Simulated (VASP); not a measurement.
Set up this calculation in VASP 6.6.1, as the native input.

- Task: single point
- Functional: PBE
- Dispersion: D4
- Potentials or basis: VASP PAW PBE potentials, release 64 (As)
- Cutoff: 400 eV
- k mesh: 12 × 12 × 1
- Occupations: gaussian, width 0.03 eV
- Spin: no spin polarisation
- Dipole correction: yes
- Further INCAR settings: ALGO = Normal; EDIFF = 1e-06; NBANDS = 12; NELMDL = -8

The structure of As lies in POSCAR:

```
As
1.0
    3.5655719369      0.0000000000      0.0000000000
   -1.7827859684      3.0878758764      0.0000000000
    0.0000000000      0.0000000000     26.6000000028
As
2
Direct
    0.3333333333      0.6666666667      0.2631778898
    0.6666666667      0.3333333333      0.3157694785
```

These files were run (other wordings do the same):

INCAR

```
SYSTEM = As
ALGO = Normal
DIPOL = 0.5 0.5 0.289
EDIFF = 1E-6
ENCUT = 400
GGA = PE
GGA_COMPAT = .False.
IDIPOL = 3
ISIF = 2
ISMEAR = 0
IVDW = 13
LASPH = .True.
LCHARG = .False.
LDIPOL = .True.
LREAL = .False.
LWAVE = .False.
NBANDS = 12
NELM = 120
NELMDL = -8
PREC = Accurate
SIGMA = 0.03
```

KPOINTS

```
k-points
0
Gamma
  12 12 1
  0 0 0
```

Potentials or basis: VASP PAW PBE potentials, release 64 (As).

Run with:

```sh
$ cat potpaw_PBE.64/As/POTCAR > POTCAR
$ mpirun -np 1 vasp_std > vasp.out
```

Results of the run:

| Property | Result |
| --- | --- |
| Largest force | 0.081 eV/Å |
| Band gap on the k mesh | 1.54 eV (least direct gap 2.05 eV) |
| Dispersion energy per atom | -0.248 eV |

Wall time 65 s on 1 thread of Intel(R) Xeon(R) Processor (Emerald Rapids), on a shared host, peak memory 0.3 GiB.
